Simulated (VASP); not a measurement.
Here is a VASP 6.6.1 calculation.

INCAR

```
  ALGO = Normal
  EDIFF = 1E-6
  ENCUT = 500
  GGA = PE
  GGA_COMPAT = F
  ISIF = 2
  ISMEAR = 0
  LASPH = T
  LCHARG = T
  LELF = T
  LREAL = F
  LVHAR = T
  LWAVE = F
  NBANDS = 26
  NELM = 120
  PREC = Accurate
  SIGMA = 0.15
```

File KPOINTS:

```
k-points
0
Gamma
  3 3 2
```

Contents of POSCAR:

```
SiSnSeS2
1.0
    3.7737804349      0.0000000024      0.0000000000
   -1.8868902195      3.2681897237      0.0000000000
    0.0000000000      0.0000000000      9.2030579824
Si Sn Se S
1 1 1 2
Direct
    0.3333333333      0.6666666667      0.1874252101
    0.6666666667      0.3333333333      0.8123615630
    0.0000000000      0.0000000000      0.0333474445
    0.3333333333      0.6666666667      0.6596883042
    0.6666666667      0.3333333333      0.3071774682
```

Potentials or basis: VASP PAW PBE potentials, release 64 (Si, Sn_d, Se, S).

Launch:

```bash
$ cat potpaw_PBE.64/Si/POTCAR potpaw_PBE.64/Sn_d/POTCAR potpaw_PBE.64/Se/POTCAR potpaw_PBE.64/S/POTCAR > POTCAR
$ mpirun -np 1 vasp_std > vasp.out
```

(1) Estimate the largest force.

(2) Predict the pressure.

(3) What does it give for the band gap on the k mesh?

Results:

(1) 0.041 eV/Å.

(2) 0.2 GPa.

(3) 0.43 eV (least direct gap 0.89 eV).

Caveat: the k points lie up to 0.64 Å⁻¹ apart; semilocal functionals underestimate gaps, and a narrow one can read as zero; spin-orbit coupling is left out, which moves the levels of the heavy elements; this functional lacks dispersion, which binds layers or chains, so the pressure and a relaxed spacing across them are unreliable.

The PBE single point behind this (5 atoms in its input) took 25 s of wall time on one MPI rank of Intel Xeon 8259CL. The host was shared, so the time is rough.
